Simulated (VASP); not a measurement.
# Al in VASP: further runs

Runs on Al. Level: PBE. Tasks: single point.

Everything below comes from runs of VASP 6.6.1. Logs are shortened: lines on timing, memory, paths and dates and some standing lists are left out, and cuts for length are marked.

**1. The cell of the first run**

The cell holds a slab with vacuum, 17 atoms: a = 5.728 Å, b = 5.728 Å, c = 18.075 Å, α = 90.00°, β = 90.00°, γ = 90.00°.

**2. Single point, PBE**

Contents of INCAR:

```
  PREC = Accurate
  ENCUT = 400
  EDIFF = 1E-6
  ISMEAR = -1
  SIGMA = 0.15
  LREAL = False
  LASPH = True
  NELM = 120
  ALGO = Normal
  ISIF = 2
  LWAVE = False
  LCHARG = False
  GGA = PE
  NBANDS = 40
  GGA_COMPAT = False
  NELMDL = -8
```

Contents of KPOINTS:

```
Automatic mesh
0
Gamma
  3 3 1
```

Contents of POSCAR:

```
Al
1.0
    5.7275650000      0.0000000000      0.0000000000
    0.0000000000      5.7275650000      0.0000000000
    0.0000000000      0.0000000000     18.0750000000
Al
17
Direct
    0.2499999564      0.2499999564      0.0553250346
    0.7500000436      0.2499999564      0.0553250346
    0.2499999564      0.7500000436      0.0553250346
    0.7500000436      0.7500000436      0.0553250346
    0.0012293182      0.0008862405      0.1674330844
    0.5010300189      0.0010974995      0.1674761272
    0.0012932197      0.5013605258      0.1673596127
    0.5008112523      0.5013020367      0.1674302075
    0.2548536769      0.2566952972      0.2852583679
    0.7549290143      0.2552419746      0.2814190871
    0.2560513936      0.7564427466      0.2904860858
    0.7562925955      0.7551648912      0.2852565422
   -0.0012186680      0.0155065896      0.3963805256
    0.2580550374     -0.2414252828      0.4914792254
   -0.0008490519      0.4995964254      0.3964744675
    0.5150591918      0.4992433958      0.3963874412
    0.5152275007      0.0156600580      0.3962513970
```

Potentials or basis: VASP PAW PBE potentials, release 64 (Al).

Started as:

```bash
$ cat potpaw_PBE.64/Al/POTCAR > POTCAR
$ mpirun -np 1 vasp_std > vasp.out
```

OUTCAR:

```text
PREC = Accurate
   ENCUT = 400
   EDIFF = 1E-6
   ISMEAR = -1
   LREAL = False
   LASPH = True
   NELM = 120
   ISIF = 2
   GGA = PE
   NELMDL = -8

 ion  position               nearest neighbor table
   1  0.250  0.250  0.055-   5 2.86   3 2.86   2 2.86   3 2.86   2 2.86   7 2.86   6 2.87   8 2.87

   2  0.750  0.250  0.055-   6 2.86   4 2.86   1 2.86   4 2.86   1 2.86   5 2.87   8 2.87   7 2.87

   3  0.250  0.750  0.055-   7 2.86   8 2.86   5 2.86   4 2.86   1 2.86   4 2.86   1 2.86   6 2.87
[... 6 lines left out ...]
                            10 2.91  12 2.94   9 2.94  11 2.98
   7  0.001  0.501  0.167-   3 2.86   8 2.86   5 2.86   4 2.86   1 2.86   5 2.87   8 2.87  10 2.87
                             2 2.87   9 2.93  12 2.94  11 3.04
   8  0.501  0.501  0.167-   4 2.86   7 2.86   6 2.86   3 2.86   6 2.86   2 2.87   7 2.87   1 2.87
                            10 2.89   9 2.91  12 2.96  11 3.01
   9  0.255  0.257  0.285-  13 2.84  15 2.85  17 2.86  16 2.86  11 2.86  10 2.86  10 2.87  11 2.87
                             8 2.91   7 2.93   6 2.94   5 2.97
  10  0.755  0.255  0.281-  17 2.84  13 2.86  16 2.86  12 2.86   9 2.86   9 2.87  12 2.87   7 2.87
                            15 2.87   8 2.89   5 2.89   6 2.91
  11  0.256  0.756  0.290-  15 2.83  16 2.83  13 2.83  17 2.84   9 2.86  12 2.86  12 2.87   9 2.87
                             6 2.98   5 3.01   8 3.01   7 3.04
  12  0.756  0.755  0.285-  16 2.84  15 2.85  17 2.86  13 2.86  11 2.86  10 2.86  10 2.87  11 2.87
                             5 2.91   7 2.94   6 2.94   8 2.96
  13  0.999  0.016  0.396-  14 2.71  17 2.77  15 2.77  11 2.83   9 2.84  10 2.86  12 2.86  15 2.95
                            17 2.96
  14  0.258  0.759  0.491-  17 2.70  13 2.71  16 2.71  15 2.71
  15  0.999  0.500  0.396-  14 2.71  13 2.77  16 2.77  11 2.83  12 2.85   9 2.85  10 2.87  16 2.95
                            13 2.95
  16  0.515  0.499  0.396-  14 2.71  17 2.77  15 2.77  11 2.83  12 2.84  10 2.86   9 2.86  15 2.95
                            17 2.96
  17  0.515  0.016  0.396-  14 2.70  13 2.77  16 2.77  11 2.84  10 2.84   9 2.86  12 2.86  16 2.96
                            13 2.96

  LATTYP: Found a simple tetragonal cell.
 ALAT       =     5.7275650000
 C/A-ratio  =     3.1557913354

  Lattice vectors:

 A1 = (   5.7275650000,   0.0000000000,   0.0000000000)
 A2 = (   0.0000000000,   5.7275650000,   0.0000000000)
 A3 = (   0.0000000000,   0.0000000000,  18.0750000000)

Analysis of symmetry for initial positions (statically):
=====================================================================
 Subroutine PRICEL returns:
 Original cell was already a primitive cell.

 Routine SETGRP: Setting up the symmetry group for a
 simple tetragonal supercell.

 Subroutine GETGRP returns: Found  1 space group operations
 (whereof  1 operations were pure point group operations)
 out of a pool of 16 trial point group operations.

The static configuration has the point symmetry C_1 .

Analysis of symmetry for dynamics (positions and initial velocities):
=====================================================================
 Subroutine PRICEL returns:
 Original cell was already a primitive cell.

 Routine SETGRP: Setting up the symmetry group for a
 simple tetragonal supercell.

 Subroutine GETGRP returns: Found  1 space group operations
 (whereof  1 operations were pure point group operations)
 out of a pool of 16 trial point group operations.

The dynamic configuration has the point symmetry C_1 .

 Subroutine INISYM returns: Found  1 space group operations
 (whereof  1 operations are pure point group operations),
 and found     1 'primitive' translations

----------------------------------------------------------------------------------------

                                     Primitive cell

  volume of cell :     592.9504

  direct lattice vectors                    reciprocal lattice vectors
     5.727565000  0.000000000  0.000000000     0.174594265  0.000000000  0.000000000
[... 45 lines left out ...]
   TEBEG  =    0.0;   TEEND  =   0.0 temperature during run
   PSTRESS=    0.0 pullay stress
   NELECT =      51.0000    total number of electrons
   NUPDOWN=      -1.0000    fix difference up-down
   EMIN   =  10.00;   EMAX   =-10.00  energy-range for DOS
   EFERMI =   0.00;   METHOD = LEGACY
   ISMEAR =    -1;   SIGMA  =   0.15  broadening in eV -4-tet -1-fermi 0-gaus
   EFERMI_NEDOS =   21; number of points for ismear=-14 and -15
   IALGO  =     38    algorithm
   IMIX   =      4    mixing-type and parameters
     AMIX     =   0.40;   BMIX     =  1.00
     AMIX_MAG =   1.60;   BMIX_MAG =  1.00
  volume/ion in A,a.u.               =      34.88       235.38
  Fermi-wavevector in a.u.,A,eV,Ry     =   0.722646  1.365602  7.105191  0.522217
  Thomas-Fermi vector in A             =   1.812661
   LORBIT       =      0    0 simple, 1 ext, 2 COOP (PROOUT), +10 PAW based schemes
   GGA     = PE    functional components
   LHFCALC =     F    Hartree Fock is set to
   AEXX    =    0.0000 exact exchange contribution
   IVDW    =     0    specifies the selected vdW correction
   LEPSILON=     F    determine dielectric tensor
   LRPA    =     F    only Hartree local field effects (RPA)
 non-spin polarized calculation
  energy-cutoff  :      400.00
  volume of cell :      592.95
 maximum number of plane-waves:     10783
 NGX is ok and might be reduce to    40

 number of electron      51.0000000 magnetization

 Free energy of the ion-electron system (eV)
  ---------------------------------------------------
  ext. energy  EPLUGINS =         0.00000000
  ---------------------------------------------------
  free energy    TOTEN  =       -59.90142853 eV

  energy without entropy =      -59.30419909  energy(sigma->0) =      -59.60281381

 E-fermi :   1.5540     XC(G=0):  -6.0073

 val. band max:        1.5146865123   @ k =   0.0000   0.0000   0.0000
 cond. band min:       1.5576188858   @ k =   0.3333   0.3333   0.0000
 fundamental gap:      0.0429323734
 Fermi energy:         1.5539992189

 k-point     1 :       0.0000    0.0000    0.0000
  band No.  band energies     occupation
      1      -8.9114      2.00000
      2      -7.7674      2.00000
      3      -5.7826      2.00000
      4      -4.5282      2.00000
      5      -4.4781      2.00000
      6      -4.4764      2.00000
[... 189 lines left out ...]
     36       4.3534      0.00000
     37       4.4233      0.00000
 [bands above 37 left out]

------------------------ aborting loop because EDIFF is reached ----------------------------------------

  FORCE on cell =-STRESS in cart. coord.  units (eV):
  Direction    XX          YY          ZZ          XY          YZ          ZX
  --------------------------------------------------------------------------------------
  -------------------------------------------------------------------------------------
  Total       -6.9918731     -6.9920226     -0.0377754     -0.0026885     -0.0920688     -0.0864222
  in kB      -18.8923402    -18.8927443     -0.1020708     -0.0072644     -0.2487739     -0.2335166
  external PRESSURE =     -12.6290518 kB  Pullay stress =       0.0000000 kB

 VOLUME and BASIS-vectors are now :
 -----------------------------------------------------------------------------
  energy-cutoff  :      400.00
  volume of cell :      592.95
      direct lattice vectors                 reciprocal lattice vectors
     5.727565000  0.000000000  0.000000000     0.174594265  0.000000000  0.000000000
     0.000000000  5.727565000  0.000000000     0.000000000  0.174594265  0.000000000
     0.000000000  0.000000000 18.075000000     0.000000000  0.000000000  0.055325035

 POSITION                                       TOTAL-FORCE (eV/Angst)
 -----------------------------------------------------------------------------------
      1.43189      1.43189      1.00000         0.006798      0.002021     -0.023516
      4.29567      1.43189      1.00000         0.002661      0.002848      0.014142
      1.43189      4.29567      1.00000         0.000071      0.000046      0.033422
      4.29567      4.29567      1.00000         0.001859      0.007230     -0.023531
      0.00704      0.00508      3.02635        -0.001967      0.004672     -0.003068
      2.86968      0.00629      3.02713         0.003034      0.003076      0.002405
[... 9 lines left out ...]
      2.95003      2.85945      7.16470        -0.000229      0.000987     -0.001236
      2.95100      0.08969      7.16224        -0.002986     -0.002719     -0.001204
 -----------------------------------------------------------------------------------
    total drift:                               -0.000019     -0.000021     -0.000017

  FREE ENERGIE OF THE ION-ELECTRON SYSTEM (eV)
  ---------------------------------------------------
  free  energy   TOTEN  =       -59.9014285341 eV

  energy  without entropy=      -59.3041990946  energy(sigma->0) =      -59.60281381
```

Wall time 3 min (1 thread of Intel Xeon (Emerald Rapids), shared host); peak memory 0.44 GiB.

What came out:

```yaml
Free_energy: -59.9014 eV
Largest_force: 0.033 eV/Å
Band_gap_on_the_k_mesh: zero (an odd number of electrons rules out a gap without spin polarisation)
```

Forces on the atoms (eV/Å):
```
Al   0.007  0.002 -0.024
Al   0.003  0.003  0.014
Al   0.000  0.000  0.033
Al   0.002  0.007 -0.024
Al  -0.002  0.005 -0.003
Al   0.003  0.003  0.002
Al  -0.002 -0.002 -0.007
Al   0.005 -0.002 -0.003
Al   0.003 -0.006  0.005
Al  -0.002 -0.002  0.002
Al   0.001  0.001  0.005
Al  -0.006  0.003  0.005
Al   0.001  0.000 -0.001
Al  -0.005 -0.006 -0.003
Al  -0.004 -0.004  0.000
Al   0.000  0.001 -0.001
Al  -0.003 -0.003 -0.001
```

Caveat: the k points lie up to 0.37 Å⁻¹ apart, too coarse for converged energies and pressures of a metal; there is no dipole correction, which matters where the two faces differ.

**3. Single point, PBE**

Contents of INCAR:

```
SYSTEM = Al
ALGO = Normal
EDIFF = 1E-6
ENCUT = 400
GGA = PE
GGA_COMPAT = .False.
ISIF = 2
ISMEAR = -1
LASPH = .True.
LCHARG = .True.
LELF = .True.
LREAL = .False.
LVHAR = .True.
LWAVE = .False.
NBANDS = 40
NELECT = 44.0
NELM = 120
NELMDL = -8
PREC = Accurate
SIGMA = 0.15
```

Contents of KPOINTS:

```
k-points
0
Gamma
  3 3 1
  0 0 0
```

Contents of POSCAR:

```
Al
1.0
    5.7275650000      0.0000000000      0.0000000000
    0.0000000000      5.7275650000      0.0000000000
    0.0000000000      0.0000000000     18.0750000000
Al
17
Direct
    0.2499999564      0.2499999564      0.0553249793
    0.7500000436      0.2499999564      0.0553249793
    0.2499999564      0.7500000436      0.0553249793
    0.7500000436      0.7500000436      0.0553249793
   -0.0012293182     -0.0008860659      0.1674330844
    0.4989698065     -0.0010976741      0.1674760166
   -0.0012932197      0.4986396488      0.1673596127
    0.4991887477      0.4986979633      0.1674301521
    0.2437075790      0.2448352834      0.2852564869
    0.7439487810      0.2435576026      0.2904857538
    0.2450709857      0.7447580254      0.2814191978
    0.7451463231      0.7433048774      0.2852583126
    0.0012186680     -0.0155060658      0.3963805809
    0.4847726739     -0.0156597088      0.3962513970
    0.0008490519      0.5004037492      0.3964745781
    0.4849409828      0.5007569534      0.3963874965
    0.7419449626      0.2414254574      0.4914793361
```

Potentials or basis: VASP PAW PBE potentials, release 64 (Al).

Started as:

```bash
$ cat potpaw_PBE.64/Al/POTCAR > POTCAR
$ mpirun -np 1 vasp_std > vasp.out
```

Run time: 2.9 min. Hardware: 1 thread of Intel Xeon 8481C, shared host; peak memory 0.47 GiB.

The run converged. Its results:

```
Free energy   : -49.3241 eV
Largest force : 6.030 eV/Å
```

Forces on the atoms (eV/Å):
```
Al  -0.004 -0.013 -1.868
Al  -0.009 -0.009 -1.896
Al   0.000  0.000 -1.825
Al  -0.012 -0.004 -1.868
Al  -0.079  0.047  0.111
Al   0.058  0.057  0.120
Al  -0.069 -0.070  0.104
Al   0.047 -0.079  0.111
Al   0.023 -0.001 -0.167
Al  -0.002 -0.003 -0.619
Al   0.008  0.008 -0.066
Al  -0.001  0.024 -0.167
Al   0.044 -0.034  0.499
Al  -0.030 -0.030  0.484
Al   0.050  0.050  0.515
Al  -0.034  0.044  0.500
Al   0.012  0.013  6.030
```

Levels at points of the mesh, in eV from the Fermi level:
```tsv
k point	band 21	band 22	band 23	band 24	band 25	band 26
(0.00, 0.00, 0.00)	-0.69	-0.38	-0.35	0.34	0.36	0.36
```

Caveat: the k points lie up to 0.37 Å⁻¹ apart, too coarse for converged energies and pressures of a metal; the cell carries a net charge on a neutralising background, which shifts energy and pressure; the cell is charged against a uniform background, so pressure and absolute levels hang on convention; there is no dipole correction, which matters where the two faces differ.

**4. Single point, PBE**

Contents of INCAR:

```
SYSTEM = Al
ALGO = Normal ; EDIFF = 1E-6
ENCUT = 400 ; GGA = PE
GGA_COMPAT = .False. ; ISIF = 2
ISMEAR = -1 ; LASPH = .True.
LCHARG = .False. ; LREAL = .False.
LWAVE = .False. ; NBANDS = 40
NELM = 120 ; NELMDL = -8
PREC = Accurate ; SIGMA = 0.15
```

KPOINTS is that of step 3.

Contents of POSCAR:

```
Al
1.0
    5.7275650000      0.0000000000      0.0000000000
    0.0000000000      5.7275650000      0.0000000000
    0.0000000000      0.0000000000     18.0750000000
Al
17
Direct
    0.2499999564      0.2499999564      0.0553250346
    0.7500000436      0.2499999564      0.0553250346
    0.2499999564      0.7500000436      0.0553250346
    0.7500000436      0.7500000436      0.0553250346
    0.0012293182      0.0008862405      0.1674330844
    0.5010300189      0.0010974995      0.1674761272
    0.0012932197      0.5013605258      0.1673596127
    0.5008112523      0.5013020367      0.1674302075
    0.2548536769      0.2566952972      0.2852583679
    0.7549290143      0.2552419746      0.2814190871
    0.2560513936      0.7564427466      0.2904860858
    0.7562925955      0.7551648912      0.2852565422
   -0.0012186680      0.0155065896      0.3963805256
    0.2580550374     -0.2414252828      0.4914792254
   -0.0008490519      0.4995964254      0.3964744675
    0.5150591918      0.4992433958      0.3963874412
    0.5152275007      0.0156600580      0.3962513970
```

Started as:

```bash
$ cat potpaw_PBE.64/Al/POTCAR > POTCAR
$ mpirun -np 1 vasp_std > vasp.out
```

Run time: 2.7 min. Hardware: 1 thread of Intel Xeon 8481C, shared host; peak memory 0.44 GiB.

Results (log left out):

* Free energy: -59.9014 eV
* Largest force: 0.033 eV/Å
* Band gap on the k mesh: zero (an odd number of electrons rules out a gap without spin polarisation)

Forces on the atoms (eV/Å):
```
Al   0.007  0.002 -0.024
Al   0.003  0.003  0.014
Al   0.000  0.000  0.033
Al   0.002  0.007 -0.024
Al  -0.002  0.005 -0.003
Al   0.003  0.003  0.002
Al  -0.002 -0.002 -0.007
Al   0.005 -0.002 -0.003
Al   0.003 -0.006  0.005
Al  -0.002 -0.002  0.002
Al   0.001  0.001  0.005
Al  -0.006  0.003  0.005
Al   0.001  0.000 -0.001
Al  -0.005 -0.006 -0.003
Al  -0.004 -0.004  0.000
Al   0.000  0.001 -0.001
Al  -0.003 -0.003 -0.001
```

Levels at points of the mesh, in eV from the Fermi level:
```csv
k point,band 23,band 24,band 25,band 26,band 27,band 28,band 29,band 30
"(0.00, 0.00, 0.00)",-0.98,-0.94,-0.63,-0.63,-0.12,-0.04,0.22,0.27
```

Caveat: the k points lie up to 0.37 Å⁻¹ apart, too coarse for converged energies and pressures of a metal; there is no dipole correction, which matters where the two faces differ.

**5. Single point, PBE**

Contents of INCAR:

```
PREC     = Accurate       # precision mode
ENCUT    = 400            # plane-wave cutoff, eV
EDIFF    = 1E-6           # SCF threshold, eV
ISMEAR   = -1             # smearing method
SIGMA    = 0.15           # smearing width, eV
LREAL    = False          # projectors in reciprocal space
LASPH    = True           # aspherical terms in the spheres
NELM     = 120            # most SCF steps
ALGO     = Normal         # electronic algorithm
ISIF     = 2              # what is computed and relaxed
LWAVE    = False          # write WAVECAR
LCHARG   = False          # write CHGCAR
GGA      = PE             # functional
NBANDS   = 40             # bands
GGA_COMPAT= False        
NELMDL   = -8
```

Contents of KPOINTS:

```
Automatic mesh
0
Gamma
  3 3 1
```

Contents of POSCAR:

```
Al
1.0
    5.7275650000      0.0000000000      0.0000000000
    0.0000000000      5.7275650000      0.0000000000
    0.0000000000      0.0000000000     18.0750000000
Al
17
Direct
    0.2500000000      0.2500000000      0.0553250000
    0.7500000000      0.2500000000      0.0553250000
    0.2500000000      0.7500000000      0.0553250000
    0.7500000000      0.7500000000      0.0553250000
   -0.0012292415     -0.0008861458      0.1674330571
    0.4989697955     -0.0010976488      0.1674760428
   -0.0012931405      0.4986397059      0.1673596031
    0.4991887723      0.4986979786      0.1674301528
    0.2437075770      0.2448352187      0.2852564998
    0.7439487781      0.2435575827      0.2904857837
    0.2450709142      0.7447579456      0.2814191820
    0.7451463480      0.7433048973      0.2852582946
    0.0012187125     -0.0155061257      0.3963805770
    0.4847726086     -0.0156596305      0.3962514038
    0.0008490766      0.5004037690      0.3964745582
    0.4849409840      0.5007568795      0.3963874924
    0.7419449696      0.2414254525      0.4914793118
```

Started as:

```bash
$ cat potpaw_PBE.64/Al/POTCAR > POTCAR
$ mpirun -np 1 vasp_std > vasp.out
```

Wall time 2.6 min (1 thread of Intel Xeon 8481C, shared host); peak memory 0.44 GiB.

It converged, with:

* Free energy: -59.9014 eV
* Largest force: 0.033 eV/Å
* Band gap on the k mesh: zero (an odd number of electrons rules out a gap without spin polarisation)

Forces on the atoms (eV/Å):
```
Al  -0.002 -0.007 -0.024
Al   0.000  0.000  0.033
Al  -0.003 -0.003  0.014
Al  -0.007 -0.002 -0.024
Al   0.002 -0.005 -0.003
Al  -0.003 -0.003  0.002
Al   0.002  0.002 -0.007
Al  -0.005  0.002 -0.003
Al   0.006 -0.003  0.005
Al  -0.001 -0.001  0.005
Al   0.002  0.002  0.002
Al  -0.003  0.006  0.005
Al  -0.001  0.000 -0.001
Al   0.003  0.003 -0.001
Al   0.004  0.004  0.000
Al   0.000 -0.001 -0.001
Al   0.005  0.006 -0.003
```

Levels at points of the mesh, in eV from the Fermi level:
```csv
k point,band 23,band 24,band 25,band 26,band 27,band 28,band 29,band 30
"(0.00, 0.00, 0.00)",-0.98,-0.94,-0.63,-0.63,-0.12,-0.04,0.22,0.27
```

Caveat: the k points lie up to 0.37 Å⁻¹ apart, too coarse for converged energies and pressures of a metal; there is no dipole correction, which matters where the two faces differ.

The gap in the log of VASP goes by the Fermi energy; the results here count the filled bands.